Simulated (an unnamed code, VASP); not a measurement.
**Si in VASP and in the unnamed code**

```
CELL_PARAMETERS angstrom
7.58960 0.00000 0.00000
-3.79480 6.57279 0.00000
0.00000 0.00000 12.70990
ATOMIC_POSITIONS crystal
Si 0.00000 0.00000 0.40620
Si 0.00000 0.50000 0.40620
Si 0.50000 0.00000 0.40620
Si 0.50000 0.50000 0.40620
Si 0.00000 0.00000 0.90620
Si 0.00000 0.50000 0.90620
Si 0.50165 0.00425 0.90521
Si 0.51053 0.49981 0.90604
Si 0.00000 0.00000 0.09380
Si 0.00000 0.50000 0.09380
Si 0.50000 0.00000 0.09380
Si 0.50000 0.50000 0.09380
Si 0.00000 0.00000 0.59380
Si 0.00000 0.50000 0.59380
Si 0.49165 0.98929 0.59532
Si 0.49500 0.50023 0.59607
Si 0.16667 0.33333 0.34370
Si 0.16667 0.83333 0.34370
Si 0.66667 0.33333 0.34370
Si 0.66667 0.83333 0.34370
Si 0.33363 0.17037 0.84064
Si 0.33333 0.66667 0.84370
Si 0.84279 0.17312 0.84118
Si 0.82994 0.66856 0.84569
Si 0.16667 0.33333 0.15630
Si 0.16667 0.83333 0.15630
Si 0.66667 0.33333 0.15630
Si 0.66667 0.83333 0.15630
Si 0.33484 0.17066 0.65523
Si 0.33333 0.66667 0.65630
Si 0.83569 0.17200 0.65461
Si 0.83401 0.66879 0.65768
Si 0.58336 0.25370 0.75219
```

Alike in both runs: task relaxation of the atoms; functional PBE; k mesh 3 × 3 × 1; occupations gaussian, width 0.05 eV; collinear spin.

|  | VASP | unnamed code |
| --- | --- | --- |
| version | VASP 6.6.1 | unnamed code |
| potentials or method | VASP PAW PBE potentials, release 64 (Si) | scalar-relativistic, plane waves, PAW |
| plane-wave cutoff (eV) | 520 | 420 |
| valence electrons in the cell | 132 | 132 |

|  | VASP | unnamed code | unnamed code less VASP |
| --- | --- | --- | --- |
| net moment per atom (μB) | 0.00 | 0.00 | 0.000 |

The unnamed code's warnings: filled band counts differ across k points, seeded moment not kept.

Run times:

|  | VASP | unnamed code |
| --- | --- | --- |
| wall time | not given | 105 s |
| run on | 8 cores (one MPI rank each) | 4 threads |
| processor | AMD EPYC 9R14 (Zen 4) | Arm Neoverse V1 |
| launch command | `mpirun -np 8 vasp_std > vasp.out` | `dft run input.yaml --threads 4 --pin off --max-ram 10240MiB --backend cpu --events-out ev --progress --plain --runs-dir out` |

Each time is that of a single run on a shared host, so it is rough. The unnamed code's time covers its whole relaxation, of 5 steps. The unnamed code was a development build.
